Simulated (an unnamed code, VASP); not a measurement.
**One calculation of Ga2O3, two programs**

```xyz
10
Lattice="2.6169 1.5109 4.2566 -2.6169 1.5109 4.2566 0.0000 -3.0218 4.2566" Properties=species:S:1:pos:R:3 pbc="T T T"
Ga    0.0000    0.0000    4.5385
Ga    0.0000    0.0000    1.8465
Ga    0.0000    0.0000    8.2314
Ga    0.0000    0.0000   10.9234
O    -1.0278    1.5109    7.4491
O    -0.7946   -1.6455    7.4491
O     1.8224    0.1347    7.4491
O     1.0278   -1.5109    5.3208
O     0.7946    1.6455    5.3208
O    -1.8224   -0.1347    5.3208
```

Change from the starting cell: strain +0.050 along x and y, -0.050 along z, atoms carried along.

Alike in both runs: task single point; functional r2SCAN; k mesh 6 × 6 × 6; occupations gaussian, width 0.05 eV; no spin polarisation.

```csv
,VASP,unnamed code
version,VASP 6.6.1,unnamed code
potentials or method,"VASP PAW PBE potentials, release 64 (Ga_d, O)","scalar-relativistic, plane waves, PAW"
plane-wave cutoff (eV),520,500
valence electrons in the cell,88,88
```

The unnamed code gave:

```
gap on the k mesh at the Fermi level (eV)                     : 2.62
least direct gap on the mesh (eV)                             : 2.67
pressure (GPa)                                                : -11.0
traceless stress, the component that is largest in VASP (GPa) : 18.59
rms of the force components (eV/Å)                            : 0.213
```

Question: Estimate VASP's values.

Answer: gap on the k mesh at the Fermi level (eV): 2.62; least direct gap on the mesh (eV): 2.67; pressure (GPa): -9.7; traceless stress, the component that is largest in VASP (GPa): 18.33; rms of the force components (eV/Å): 0.211.

VASP's potentials were made for PBE, not for r2SCAN. Atom by atom the forces differ by 0.004 eV/Å (rms over components). With one functional, cell and mesh, what is left measures potentials, basis and numerics.

Run times:

|  | VASP | unnamed code |
| --- | --- | --- |
| wall time | not given | 12 s |
| run on | 1 core | 2 threads |
| processor | Intel Xeon 8259CL | virtual AMD Turin (Zen 5) |
| launch command | `mpirun -np 1 vasp_std > vasp.out` | `dft run input.yaml --threads 2 --pin off --max-ram 5120MiB --backend cpu --events-out ev --progress --plain --runs-dir out` |

Each run was timed once on a shared host, so it is rough. A run may also have computed things that aren't shown. The unnamed code was a development build.
